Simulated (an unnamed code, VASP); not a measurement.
InSi6O16: VASP beside the unnamed code

```
Si O In
1.0
    -4.17730   -4.17730    0.00000
     4.17730   -4.17730    0.00000
     0.00000    0.00000    5.33040
Si O In
6 16 1
Direct
  0.00311 0.50060 0.24687
  0.00308 0.50058 0.75666
  0.00309 0.00065 0.00175
  0.50299 0.00057 0.24596
  0.00298 0.00060 0.50168
  0.50294 0.00062 0.75754
  0.18852 0.50048 0.00172
  0.00298 0.19363 0.25249
  0.81774 0.50058 0.00174
  0.00313 0.80748 0.25243
  0.17824 0.50020 0.50182
  0.00296 0.19356 0.75097
  0.82796 0.50071 0.50179
  0.00315 0.80751 0.75101
  0.70777 0.00065 0.00176
  0.50287 0.71972 0.20624
  0.29830 0.00064 0.00174
  0.50376 0.28137 0.20646
  0.69693 0.00024 0.50175
  0.50289 0.71977 0.79707
  0.30898 0.00062 0.50176
  0.50376 0.28148 0.79700
  0.50308 0.50072 0.50167
```

Alike in both runs: functional PBE; k mesh 2 × 2 × 3; occupations gaussian, width 0.05 eV; collinear spin.

The unnamed code relaxed the structure, and its values are those at the end. VASP's run is a single point on that final structure, the one shown.

|  | VASP | unnamed code |
| --- | --- | --- |
| version | VASP 6.6.1 | unnamed code |
| potentials or method | VASP PAW PBE potentials, release 64 (Si, O, In_d) | scalar-relativistic, plane waves, PAW |
| plane-wave cutoff (eV) | 520 | 420 |
| valence electrons in the cell | 133 | 133 |

|  | VASP | unnamed code | unnamed code less VASP |
| --- | --- | --- | --- |
| rms of the force components (eV/Å) | 0.073 | 0.009 | -0.0641 |
| net moment per atom (μB) | 0.00 | 0.12 | +0.117 |
| size of the moment on the site where the two differ most (μB) | 0.01 | 0.34 | +0.329 |

The net moments are unlike, so the other rows may belong to different states. Site moments also hang on the region over which each program counts them.

The k mesh is coarse, so the values compare programs but aren't converged.

Run times:

|  | VASP | unnamed code |
| --- | --- | --- |
| wall time | not given | 186 s |
| run on | 1 core | 2 threads |
| processor | Intel Xeon 8259CL | Arm Neoverse V1 |
| launch command | `mpirun -np 1 vasp_std > vasp.out` | `dft run input.yaml --threads 2 --pin off --max-ram 5120MiB --backend cpu --events-out ev --progress --plain --runs-dir out` |

Each time is that of a single run on a shared host, so it is rough. The unnamed code's time covers its whole relaxation, of 8 steps. The unnamed code was a development build. These times show the scale of the cost.
